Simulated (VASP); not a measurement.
Write the native input for VASP 6.6.1 that does the following.

| Quantity | Value |
| --- | --- |
| Task | single point |
| Functional | PBE |
| Dispersion | D3(BJ) |
| Potentials or basis | VASP PAW PBE potentials, release 64 (Zr_sv, O, Ba_sv, Al) |
| Cutoff | 520 eV |
| k mesh | 5 × 5 × 1 |
| Occupations | methfessel-paxton, width 0.1 eV |
| Spin | no spin polarisation |
| Dipole correction | yes |
| Further INCAR settings | ALGO = Normal; EDIFF = 1e-06; NBANDS = 80; NELMDL = -8 |

The structure of Ba2Zr3Al8O8 (an interface model) lies in POSCAR:

```
Ba2Zr3Al8O8
1.0
    4.2028681579      0.0000000000      0.0000000000
    0.0000000000      4.2028681579      0.0000000000
    0.0000000000      0.0000000000     28.0725279859
Zr O Ba Al
3 8 2 8
Direct
    0.5000000000      0.5000000000      0.2206401684
    0.5000000000      0.5000000000      0.3672497183
    0.5000000000      0.5000000000      0.5157830492
    0.0000000000      0.5000000000      0.2193779052
    0.5000000000      0.0000000000      0.2193779052
    0.5000000000      0.5000000000      0.2912901503
    0.0000000000      0.5000000000      0.3672830226
    0.5000000000      0.0000000000      0.3672830226
    0.5000000000      0.5000000000      0.4415229053
    0.0000000000      0.5000000000      0.5156069637
    0.5000000000      0.0000000000      0.5156069637
    0.0000000000      0.0000000000      0.2879839216
    0.0000000000      0.0000000000      0.4403813566
    0.5000000000      0.0000000000      0.5847132515
    0.0000000000      0.5000000000      0.5847132515
    0.0000000000      1.0000000000      0.6468084111
    0.5000000000      0.5000000000      0.6459338416
    0.5000000000      1.0000000000      0.7108106850
    0.0000000000      0.5000000000      0.7108106850
    0.0000000000      1.0000000000      0.7778696738
    0.5000000000      0.5000000000      0.7764606972
```

These files were run (other wordings do the same):

INCAR

```
ALGO = Normal
DIPOL = 0.5 0.5 0.486
EDIFF = 1E-6
ENCUT = 520
GGA = PE
GGA_COMPAT = False
IDIPOL = 3
ISIF = 2
ISMEAR = 1
IVDW = 12
LASPH = True
LCHARG = False
LDIPOL = True
LREAL = False
LWAVE = False
NBANDS = 80
NELM = 120
NELMDL = -8
PREC = Accurate
SIGMA = 0.1
```

KPOINTS

```
k-points
0
Gamma
  5 5 1
```

Potentials or basis: VASP PAW PBE potentials, release 64 (Zr_sv, O, Ba_sv, Al).

The run is started by

```console
$ cat potpaw_PBE.64/Zr_sv/POTCAR potpaw_PBE.64/O/POTCAR potpaw_PBE.64/Ba_sv/POTCAR potpaw_PBE.64/Al/POTCAR > POTCAR
$ mpirun -np 1 vasp_std > vasp.out
```

It gave:

| Quantity | Value |
| --- | --- |
| Largest force | 0.079 eV/Å |
| Band gap on the k mesh | zero (bands 64 and 65 overlap by 0.77 eV) |
| Dispersion energy per atom | -0.244 eV |

Caveat: spin-orbit coupling is left out, which moves the levels of the heavy elements.

Wall time 30 min on 1 thread of AMD EPYC 9755 128-Core Processor, on a shared host, peak memory 0.6 GiB.
